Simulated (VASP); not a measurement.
# AlCo3 (P1) in VASP: further runs

Runs on AlCo3. Level: PBEsol. Tasks: single point.

Program: VASP 6.6.1. These are calculated values, not measurements. Logs are shortened: lines on timing, memory, paths and dates and some standing lists are left out, and cuts for length are marked.

## Step 1: The cell of the first run

The typed cell holds 4 atoms: a = 3.531 Å, b = 3.601 Å, c = 3.620 Å, α = 89.60°, β = 90.41°, γ = 88.86°.

## Step 2: Single point, PBEsol, collinear spin, ferromagnetic start

INCAR reads:

```
SYSTEM = AlCo3
PREC = Accurate
ENCUT = 520
EDIFF = 1E-7
ISMEAR = 0
SIGMA = 0.1
LREAL = .FALSE.
LASPH = .TRUE.
NELM = 150
ALGO = Normal
ISIF = 2
LWAVE = .FALSE.
LCHARG = .FALSE.
ISPIN = 2
MAGMOM = 0 1.39 1.45 1.55
LORBIT = 11
LMAXMIX = 4
GGA = PS
NBANDS = 27
```

KPOINTS reads:

```
Automatic mesh
0
G
  1 1 1
  0 0 0
```

POSCAR reads:

```
AlCo3
1.0
    3.5306648621      0.0354608029     -0.0128368645
    0.0354608029      3.6012750498      0.0127344655
   -0.0128368645      0.0127344655      3.6204086631
Al Co
1 3
Direct
   -0.0262908855     -0.0314992968     -0.0037122741
    0.5496456595      0.4859655544      0.0276331464
    0.5156815340      0.0161405166      0.5063097176
    0.0071225384      0.4888999803      0.5075289657
```

Potentials or basis: VASP PAW PBE potentials, release 64 (Al, Co).

Started as:

```
cat potpaw_PBE.64/Al/POTCAR potpaw_PBE.64/Co/POTCAR > POTCAR
mpirun -np 1 vasp_gam > vasp.out
```

OUTCAR:

```text
SYSTEM = AlCo3
   PREC = Accurate
   ENCUT = 520
   EDIFF = 1E-7
   ISMEAR = 0
   LREAL = .FALSE.
   LASPH = .TRUE.
   NELM = 150
   ISIF = 2
   ISPIN = 2
   LORBIT = 11
   GGA = PS

 ion  position               nearest neighbor table
   1  0.974  0.969  0.996-   2 2.32   2 2.37   3 2.39   3 2.47   4 2.48   4 2.52   4 2.57   3 2.63
                             4 2.65   2 2.65   3 2.66   2 2.79
   2  0.550  0.486  0.028-   1 2.32   4 2.36   1 2.37   3 2.42   4 2.49   3 2.55   3 2.59   4 2.60
                             1 2.65   3 2.68   4 2.68   1 2.79
   3  0.516  0.016  0.506-   1 2.39   2 2.42   4 2.45   4 2.46   1 2.47   4 2.55   2 2.55   2 2.59
                             1 2.63   4 2.64   1 2.66   2 2.68
   4  0.007  0.489  0.508-   2 2.36   3 2.45   3 2.46   1 2.48   2 2.49   1 2.52   3 2.55   1 2.57
                             2 2.60   3 2.64   1 2.65   2 2.68

  LATTYP: Found a triclinic cell.
 ALAT       =     3.6014721461
 B/A-ratio  =     1.4229121790
 C/A-ratio  =     1.7351339696
 COS(alpha) =     0.0007591519
 COS(beta)  =     0.5834884061
 COS(gamma) =     0.7077422832

  Lattice vectors:

 A1 = (   0.0354608029,   3.6012750498,   0.0127344655)
 A2 = (   0.0226239384,   3.6140095153,   3.6331431286)
 A3 = (   3.5789625295,   3.6240013872,  -3.6205110621)

Analysis of symmetry for initial positions (statically):
=====================================================================
 Subroutine PRICEL returns:
 Original cell was already a primitive cell.

 Routine SETGRP: Setting up the symmetry group for a
 triclinic supercell.

 Subroutine GETGRP returns: Found  1 space group operations
 (whereof  1 operations were pure point group operations)
 out of a pool of  2 trial point group operations.

The static configuration has the point symmetry C_1 .

Analysis of symmetry for dynamics (positions and initial velocities):
=====================================================================
 Subroutine PRICEL returns:
 Original cell was already a primitive cell.

 Routine SETGRP: Setting up the symmetry group for a
 triclinic supercell.

 Subroutine GETGRP returns: Found  1 space group operations
 (whereof  1 operations were pure point group operations)
 out of a pool of  2 trial point group operations.

The dynamic configuration has the point symmetry C_1 .

Analysis of structural, dynamic, and magnetic symmetry:
=====================================================================
 Subroutine PRICEL returns:
 Original cell was already a primitive cell.

 Routine SETGRP: Setting up the symmetry group for a
 triclinic supercell.

 Subroutine GETGRP returns: Found  1 space group operations
 (whereof  1 operations were pure point group operations)
 out of a pool of  2 trial point group operations.

The overall configuration has the point symmetry C_1 .

 Subroutine INISYM returns: Found  1 space group operations
 (whereof  1 operations are pure point group operations),
 and found     1 'primitive' translations

----------------------------------------------------------------------------------------

                                     Primitive cell

  volume of cell :      46.0274

  direct lattice vectors                    reciprocal lattice vectors
     3.530664862  0.035460803 -0.012836864     0.283264511 -0.002792817  0.001014193
     0.035460803  3.601275050  0.012734466    -0.002792817  0.277710418 -0.000986724
    -0.012836864  0.012734466  3.620408663     0.001014193 -0.000986724  0.276218979

  length of vectors
     3.530866271  3.601472146  3.620453817     0.283280094  0.277726214  0.276222603

  position of ions in fractional coordinates (direct lattice)
     0.973709114  0.968500703  0.996287726
     0.549645660  0.485965554  0.027633146
     0.515681534  0.016140517  0.506309718
     0.007122538  0.488899980  0.507528966

  ion indices of the primitive-cell ions
   primitive index   ion index
                 1           1
                 2           2
                 3           3
                 4           4

----------------------------------------------------------------------------------------

 KPOINTS: Automatic mesh

Automatic generation of k-mesh.
 Grid dimensions read from file:
 generate k-points for:    1    1    1

 Generating k-lattice:

  Cartesian coordinates                     Fractional coordinates (reciprocal lattice)
     0.283264511 -0.002792817  0.001014193     1.000000000 -0.000000000  0.000000000
    -0.002792817  0.277710418 -0.000986724    -0.000000000  1.000000000  0.000000000
     0.001014193 -0.000986724  0.276218979     0.000000000  0.000000000  1.000000000

  Length of vectors
     0.283280094  0.277726214  0.276222603

  Shift w.r.t. Gamma in fractional coordinates (k-lattice)
     0.000000000  0.000000000  0.000000000

 Subroutine IBZKPT returns following result:
 ===========================================

 Found      1 irreducible k-points:

 Following reciprocal coordinates:
            Coordinates               Weight
  0.000000  0.000000  0.000000      1.000000
   k-points           NKPTS =      1   k-points in BZ     NKDIM =      1   number of bands    NBANDS=     27
   number of dos      NEDOS =    301   number of ions     NIONS =      4
   total plane-waves  NPLWV =  21952
   dimension x,y,z NGX =    28 NGY =   28 NGZ =   28
   dimension x,y,z NGXF=    56 NGYF=   56 NGZF=   56
   ions per type =               1   3
   NGX,Y,Z   is equivalent  to a cutoff of  13.18, 12.92, 12.86 a.u.
   NGXF,Y,Z  is equivalent  to a cutoff of  26.37, 25.85, 25.71 a.u.
 SYSTEM =  AlCo3
   PREC   = accura    normal or accurate (medium, high low for compatibility)
   ISTART =      0    job   : 0-new  1-cont  2-samecut
   ICHARG =      2    charge: 1-file 2-atom 10-const
   ISPIN  =      2    spin polarized calculation?
   LNONCOLLINEAR =      F non collinear calculations
   LSORBIT =      F    spin-orbit coupling
   LASPH  =      T    aspherical Exc in radial PAW
   ENCUT  =  520.0 eV  38.22 Ry    6.18 a.u.   6.57  6.70  6.73*2*pi/ulx,y,z
   NELM   =    150;   NELMIN=  2; NELMDL= -5     # of ELM steps
   EDIFF  = 0.1E-06   stopping-criterion for ELM
   LREAL  =      F    real-space projection
   EDIFFG = 0.1E-05   stopping-criterion for IOM
   NSW    =      0    number of steps for IOM
   IBRION =     -1    ionic relax: 0-MD 1-quasi-New 2-CG
   NFREE  =      0    steps in history (QN), initial steepest desc. (CG)
   ISIF   =      2    stress and relaxation
   ISYM   =      2    0-nonsym 1-usesym 2-fastsym
   POTIM  = 0.5000    time-step for ionic-motion
   TEBEG  =    0.0;   TEEND  =   0.0 temperature during run
   PSTRESS=    0.0 pullay stress
   NELECT =      30.0000    total number of electrons
   NUPDOWN=      -1.0000    fix difference up-down
   EMIN   =  10.00;   EMAX   =-10.00  energy-range for DOS
   EFERMI =   0.00;   METHOD = LEGACY
   ISMEAR =     0;   SIGMA  =   0.10  broadening in eV -4-tet -1-fermi 0-gaus
   EFERMI_NEDOS =   21; number of points for ismear=-14 and -15
   IALGO  =     38    algorithm
   IMIX   =      4    mixing-type and parameters
     AMIX     =   0.40;   BMIX     =  1.00
     AMIX_MAG =   1.60;   BMIX_MAG =  1.00
  volume/ion in A,a.u.               =      11.51        77.65
  Fermi-wavevector in a.u.,A,eV,Ry     =   1.419416  2.682308 27.412240  2.014743
  Thomas-Fermi vector in A             =   2.540439
   LORBIT       =     11    0 simple, 1 ext, 2 COOP (PROOUT), +10 PAW based schemes
   GGA     = PS    functional components
   LHFCALC =     F    Hartree Fock is set to
   AEXX    =    0.0000 exact exchange contribution
   IVDW    =     0    specifies the selected vdW correction
   LEPSILON=     F    determine dielectric tensor
   LRPA    =     F    only Hartree local field effects (RPA)
 spin polarized calculation
 Gauss-broadening in eV      SIGMA  =   0.10
  energy-cutoff  :      520.00
  volume of cell :       46.03
 maximum number of plane-waves:       625
 NGX is ok and might be reduce to    28
   NGX = 13   NGY = 13   NGZ = 13

 number of electron      29.9999995 magnetization       5.9998463

 Free energy of the ion-electron system (eV)
  ---------------------------------------------------
  ext. energy  EPLUGINS =         0.00000000
  ---------------------------------------------------
  free energy    TOTEN  =       -22.32365660 eV

  energy without entropy =      -22.32358324  energy(sigma->0) =      -22.32361992

 E-fermi :  10.8014     XC(G=0): -12.7282

 val. band max:       10.5436104114   @ k =   0.0000   0.0000   0.0000
 cond. band min:      11.0592557580   @ k =   0.0000   0.0000   0.0000
 fundamental gap:      0.5156453466
 Fermi energy:        10.8014180562

 spin component 1

 k-point     1 :       0.0000    0.0000    0.0000
  band No.  band energies     occupation
      1      -0.2574      1.00000
      2       4.8476      1.00000
      3       5.8820      1.00000
      4       5.9151      1.00000
      5       6.0525      1.00000
      6       6.1178      1.00000
      7       6.2269      1.00000
      8       8.5641      1.00000
      9       8.6384      1.00000
     10       8.8200      1.00000
     11       8.9745      1.00000
     12       9.0867      1.00000
     13       9.5095      1.00000
     14       9.5915      1.00000
     15       9.6073      1.00000
     16       9.6758      1.00000
     17      10.2051      1.00000
     18      10.3856      1.00000
     19      11.1536      0.00000
     20      16.3140      0.00000
     21      16.5749      0.00000
     22      16.7672      0.00000
     23      21.2248      0.00000
     24      21.4602      0.00000
     25      21.9517      0.00000
     26      22.9774      0.00000
     27      23.2634      0.00000
 Fermi energy:        10.8014180562

 spin component 2

 k-point     1 :       0.0000    0.0000    0.0000
  band No.  band energies     occupation
      1       0.2414      1.00000
      2       5.9095      1.00000
      3       7.1312      1.00000
      4       7.1794      1.00000
      5       7.6103      1.00000
      6       7.7635      1.00000
      7       7.9175      1.00000
      8       9.8171      1.00000
      9       9.9430      1.00000
     10      10.1839      1.00000
     11      10.4331      1.00000
     12      10.5436      0.99987
     13      11.0593      0.00013
     14      11.3119      0.00000
     15      11.5068      0.00000
     16      11.8089      0.00000
     17      11.8530      0.00000
     18      11.8984      0.00000
     19      11.9568      0.00000
     20      17.4035      0.00000
     21      17.5069      0.00000
     22      17.8574      0.00000
     23      21.7727      0.00000
     24      22.0715      0.00000
     25      22.5471      0.00000
     26      23.4631      0.00000
     27      23.8487      0.00000

------------------------ aborting loop because EDIFF is reached ----------------------------------------

  FORCE on cell =-STRESS in cart. coord.  units (eV):
  Direction    XX          YY          ZZ          XY          YZ          ZX
  --------------------------------------------------------------------------------------
  -------------------------------------------------------------------------------------
  Total      -10.0574639      8.0073725      7.9456022     -0.1992439     -0.6014531      0.8499094
  in kB     -350.0924507    278.7303715    276.5801978     -6.9355228    -20.9361115     29.5846798
  external PRESSURE =      68.4060396 kB  Pullay stress =       0.0000000 kB

 VOLUME and BASIS-vectors are now :
 -----------------------------------------------------------------------------
  energy-cutoff  :      520.00
  volume of cell :       46.03
      direct lattice vectors                 reciprocal lattice vectors
     3.530664862  0.035460803 -0.012836864     0.283264511 -0.002792817  0.001014193
     0.035460803  3.601275050  0.012734466    -0.002792817  0.277710418 -0.000986724
    -0.012836864  0.012734466  3.620408663     0.001014193 -0.000986724  0.276218979

 POSITION                                       TOTAL-FORCE (eV/Angst)
 -----------------------------------------------------------------------------------
      3.45940      3.53505      3.60680         1.457884      0.627725      0.330873
      1.95749      1.76994      0.09918         0.760002     -1.180541      1.432415
      1.81477      0.08286      1.82663        -0.404021      1.081209     -0.331898
      0.03597      1.76738      1.84360        -1.813866     -0.528393     -1.431391
 -----------------------------------------------------------------------------------
    total drift:                                0.000019     -0.000302     -0.000144

  FREE ENERGIE OF THE ION-ELECTRON SYSTEM (eV)
  ---------------------------------------------------
  free  energy   TOTEN  =       -22.3236566024 eV

  energy  without entropy=      -22.3235832410  energy(sigma->0) =      -22.32361992

 total charge

# of ion       s       p       d       tot
------------------------------------------
    1        0.322   0.459   0.000   0.781
    2        0.422   0.452   7.512   8.386
    3        0.417   0.432   7.495   8.344
    4        0.422   0.447   7.457   8.326
--------------------------------------------------
tot          1.582   1.791  22.465  25.837

 magnetization (x)

# of ion       s       p       d       tot
------------------------------------------
    1       -0.008   0.149   0.000   0.142
    2       -0.010   0.156   1.610   1.756
    3       -0.011   0.145   1.688   1.822
    4       -0.010   0.157   1.738   1.885
--------------------------------------------------
tot         -0.038   0.607   5.035   5.604
```

Run time: 8.3 s. Hardware: 1 thread of AMD EPYC 9R45 (Zen 5), shared host; peak memory 0.13 GiB.

Results:

```yaml
Free_energy: -22.3237 eV
Pressure: 6.8 GPa
Largest_force: 2.370 eV/Å
Net_moment: 6.00 μB per cell
Site_moments: Al +0.14; Co +1.76, +1.82, +1.89 μB
Valence_electrons_inside_the_program's_atomic_spheres: Al 0.78; Co 8.39, 8.34, 8.33
```

Forces on the atoms (eV/Å):
```
Al   1.458  0.628  0.331
Co   0.760 -1.181  1.432
Co  -0.404  1.081 -0.332
Co  -1.814 -0.528 -1.431
```

Stress tensor (GPa, compression positive):
```
-35.01  -0.69   2.96
 -0.69  27.87  -2.09
  2.96  -2.09  27.66
```

Caveat: the k points lie up to 1.78 Å⁻¹ apart, too coarse for converged energies, forces and pressures; the PAW data sets were made with another functional, which shifts forces and pressure a little.

## Step 3: Single point, PBEsol, collinear spin, ferromagnetic start

INCAR reads:

```
SYSTEM = AlCo3
PREC = Accurate
ENCUT = 520
EDIFF = 1E-6
ISMEAR = 0
SIGMA = 0.1
LREAL = .False.
LASPH = .True.
NELM = 150
ALGO = Fast
ISIF = 2
LWAVE = .False.
LCHARG = .False.
ISPIN = 2
MAGMOM = 0 1.39 1.45 1.55
LORBIT = 11
LMAXMIX = 4
GGA = PS
NBANDS = 27
```

KPOINTS reads:

```
Automatic mesh
0
Gamma
  2 2 2
  0 0 0
```

POSCAR is that of step 2.

Potentials or basis: VASP PAW PBE potentials, release 64 (Al, Co).

Started as:

```
cat potpaw_PBE.64/Al/POTCAR potpaw_PBE.64/Co/POTCAR > POTCAR
mpirun -np 1 vasp_std > vasp.out
```

Run time: 16 s. Hardware: 1 thread of AMD EPYC 9R45 (Zen 5), shared host; peak memory 0.14 GiB.

Results (log left out):

| Item | Value |
| --- | --- |
| Free energy | -27.6773 eV |
| Pressure | -10.6 GPa |
| Largest force | 1.980 eV/Å |
| Net moment | 1.74 μB per cell |
| Site moments | Al -0.01; Co +0.52, +0.50, +0.67 μB |
| Valence electrons inside the program's atomic spheres | Al 0.82; Co 8.34, 8.30, 8.29 |

Forces in eV/Å, atoms in the order of the input:
```
Al   1.740  0.483  0.283
Co  -1.868  0.238 -0.613
Co  -0.713 -0.824  0.165
Co   0.841  0.103  0.165
```

Stress tensor (GPa, compression positive):
```
 -8.59  -0.12   1.18
 -0.12  -9.67  -0.93
  1.18  -0.93 -13.55
```

Levels at points of the mesh, in eV from the Fermi level:
Spin up:
```tsv
k point	band 14	band 15	band 16	band 17	band 18	band 19
(0.00, 0.00, 0.00)	0.39	0.43	0.51	0.98	1.18	1.67
(0.50, 0.00, 0.00)	-0.80	-0.54	-0.26	0.41	5.42	5.46
(0.00, 0.50, 0.00)	-0.76	-0.70	-0.27	0.43	5.55	5.76
(0.50, 0.50, 0.00)	-0.73	-0.71	-0.46	-0.23	1.34	1.50
(0.00, 0.00, 0.50)	-0.68	-0.65	-0.19	0.51	5.56	5.84
(0.50, 0.00, 0.50)	-0.82	-0.72	-0.45	-0.17	1.32	1.45
(0.00, 0.50, 0.50)	-0.92	-0.73	-0.44	-0.39	1.28	1.36
(0.50, 0.50, 0.50)	-0.81	-0.70	-0.13	0.19	0.29	0.41
```
Spin down:
| k point | band 12 | band 13 | band 14 | band 15 | band 16 | band 17 | band 18 | band 19 |
| --- | --- | --- | --- | --- | --- | --- | --- | --- |
| (0.00, 0.00, 0.00) | 0.38 | 0.65 | 0.78 | 0.87 | 0.94 | 1.10 | 1.31 | 1.78 |
| (0.50, 0.00, 0.00) | -0.49 | -0.38 | -0.24 | 0.03 | 0.37 | 0.81 | 5.61 | 5.67 |
| (0.00, 0.50, 0.00) | -0.43 | -0.25 | -0.19 | -0.16 | 0.48 | 0.88 | 5.78 | 5.95 |
| (0.50, 0.50, 0.00) | -0.54 | -0.44 | -0.11 | -0.03 | 0.13 | 0.30 | 1.79 | 1.92 |
| (0.00, 0.00, 0.50) | -0.46 | -0.33 | -0.14 | -0.01 | 0.50 | 0.94 | 5.81 | 6.02 |
| (0.50, 0.00, 0.50) | -0.54 | -0.36 | -0.30 | -0.03 | 0.09 | 0.38 | 1.78 | 1.87 |
| (0.00, 0.50, 0.50) | -0.68 | -0.47 | -0.32 | -0.07 | -0.04 | 0.36 | 1.72 | 1.76 |
| (0.50, 0.50, 0.50) | -0.48 | -0.33 | -0.09 | 0.05 | 0.10 | 0.65 | 0.73 | 0.80 |

Caveat: the k points lie up to 0.89 Å⁻¹ apart, too coarse for converged energies, forces and pressures; the PAW data sets were made with another functional, which shifts forces and pressure a little.

## Step 4: Single point, PBEsol, collinear spin, ferromagnetic start

INCAR reads:

```
ALGO = Normal
EDIFF = 1E-6
ENCUT = 520
GGA = PS
ISIF = 2
ISMEAR = 0
ISPIN = 2
LASPH = True
LCHARG = False
LMAXMIX = 4
LORBIT = 11
LREAL = False
LWAVE = False
MAGMOM = 0 1.39 1.45 1.55
NBANDS = 27
NELM = 150
PREC = Accurate
SIGMA = 0.1
```

KPOINTS reads:

```
k-points
0
Gamma
  4 4 4
```

POSCAR is that of step 3.

Started as:

```
cat potpaw_PBE.64/Al/POTCAR potpaw_PBE.64/Co/POTCAR > POTCAR
mpirun -np 1 vasp_std > vasp.out
```

Wall time 51 s (1 thread of AMD EPYC 9R45 (Zen 5), shared host); peak memory 0.18 GiB.

It converged, with:

```yaml
Free_energy: -27.6936 eV
Pressure: -5.5 GPa
Largest_force: 1.894 eV/Å
Net_moment: 3.74 μB per cell
Site_moments: Al -0.04; Co +1.21, +1.27, +1.37 μB
Valence_electrons_inside_the_program's_atomic_spheres: Al 0.83; Co 8.34, 8.30, 8.29
```

Forces in eV/Å, atoms in the order of the input:
```
Al   1.815  0.469  0.266
Co  -1.479 -0.027 -0.294
Co  -0.789 -0.354 -0.034
Co   0.453 -0.088  0.061
```

Stress tensor (GPa, compression positive):
```
-5.86 -0.36  1.01
-0.36 -4.32 -0.84
 1.01 -0.84 -6.27
```

Levels at points of the mesh, in eV from the Fermi level:
Spin up:
| k point | band 15 | band 16 | band 17 | band 18 | band 19 | band 20 |
| --- | --- | --- | --- | --- | --- | --- |
| (0.00, 0.00, 0.00) | -0.22 | -0.20 | 0.68 | 0.86 | 1.35 | 6.42 |
| (0.50, 0.00, 0.00) | -1.24 | -0.93 | -0.24 | 5.05 | 5.10 | 5.78 |
| (0.00, 0.50, 0.00) | -1.33 | -0.97 | -0.22 | 5.20 | 5.40 | 5.51 |
| (0.50, 0.50, 0.00) | -1.21 | -1.10 | -0.65 | 0.70 | 0.87 | 7.63 |
| (0.00, 0.00, 0.50) | -1.23 | -0.97 | -0.20 | 5.21 | 5.48 | 5.64 |
| (0.50, 0.00, 0.50) | -1.17 | -1.10 | -0.65 | 0.73 | 0.85 | 7.49 |
| (0.00, 0.50, 0.50) | -1.21 | -1.10 | -0.81 | 0.67 | 0.74 | 7.32 |
| (0.50, 0.50, 0.50) | -1.18 | -0.50 | -0.45 | -0.38 | -0.17 | 3.28 |
Spin down:
| k point | band 10 | band 11 | band 12 | band 13 | band 14 | band 15 | band 16 | band 17 |
| --- | --- | --- | --- | --- | --- | --- | --- | --- |
| (0.00, 0.00, 0.00) | -0.32 | 0.22 | 0.43 | 0.75 | 0.86 | 1.04 | 1.09 | 1.13 |
| (0.50, 0.00, 0.00) | -0.94 | -0.77 | -0.42 | -0.27 | -0.12 | 0.18 | 0.53 | 1.09 |
| (0.00, 0.50, 0.00) | -0.96 | -0.91 | -0.34 | -0.16 | -0.04 | -0.03 | 0.63 | 1.12 |
| (0.50, 0.50, 0.00) | -1.09 | -0.61 | -0.42 | -0.31 | -0.02 | 0.07 | 0.20 | 0.21 |
| (0.00, 0.00, 0.50) | -1.03 | -0.85 | -0.39 | -0.23 | 0.03 | 0.09 | 0.65 | 1.16 |
| (0.50, 0.00, 0.50) | -1.16 | -0.56 | -0.42 | -0.28 | -0.23 | 0.06 | 0.19 | 0.32 |
| (0.00, 0.50, 0.50) | -1.11 | -0.62 | -0.52 | -0.35 | -0.24 | -0.09 | 0.15 | 0.28 |
| (0.50, 0.50, 0.50) | -1.11 | -0.44 | -0.41 | -0.24 | -0.20 | -0.11 | 0.02 | 0.88 |

Caveat: the k points lie up to 0.44 Å⁻¹ apart; the PAW data sets were made with another functional, which shifts forces and pressure a little.

[end of part 1 of 2]
